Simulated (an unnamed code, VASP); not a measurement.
# Mo2Se3: VASP beside the unnamed code

```
Mo Se
1.0
     3.32418    0.00000    0.00000
    -1.66209    2.87882    0.00000
     0.00000    0.00000   11.53838
Mo Se
2 3
Direct
  0.33333 0.66667 0.15632
  0.33333 0.66667 0.84368
  0.00000 0.00000 0.29883
  0.00000 0.00000 0.70117
  0.00000 0.00000 0.00000
```

Alike in both runs: functional PBE; k mesh 12 × 12 × 4; occupations gaussian, width 0.1 eV; collinear spin.

The unnamed code relaxed the structure, and its values are those at the end. VASP's run is a single point on that final structure, the one shown.

|  | VASP | unnamed code |
| --- | --- | --- |
| version | VASP 6.6.1 | unnamed code |
| potentials or method | VASP PAW PBE potentials, release 64 (Mo_sv, Se) | scalar-relativistic, plane waves, PAW |
| plane-wave cutoff (eV) | 520 | 420 |
| valence electrons in the cell | 46 | 76 |

```tsv
	VASP	unnamed code	unnamed code less VASP
gap on the k mesh at the Fermi level (eV)	none	none	-
pressure (GPa)	0.2	0.0	-0.21
rms of the force components (eV/Å)	0.010	0.002	-0.0082
net moment per atom (μB)	0.00	0.00	0.000
```

A gap of «none» marks a metal or a gap that the smearing closes. VASP's potentials hold 46 valence electrons a cell and the unnamed code's 76, so a difference there can come from the potentials and not from the codes. The unnamed code's warnings: seeded moment not kept.

Run times:

|  | VASP | unnamed code |
| --- | --- | --- |
| wall time | not given | 7.5 min |
| run on | 1 core | 1 thread |
| processor | Intel Xeon 8259CL | Intel Xeon 6975P-C (Granite Rapids) |
| launch command | `mpirun -np 1 vasp_std > vasp.out` | `dft run input.yaml --threads 1 --pin off --max-ram 2560MiB --backend cpu --events-out ev --progress --plain --runs-dir out` |

Each time is that of a single run on a shared host, so it is rough. The unnamed code's time covers its whole relaxation, of 12 steps. The unnamed code was a development build. These times show the scale of the cost.
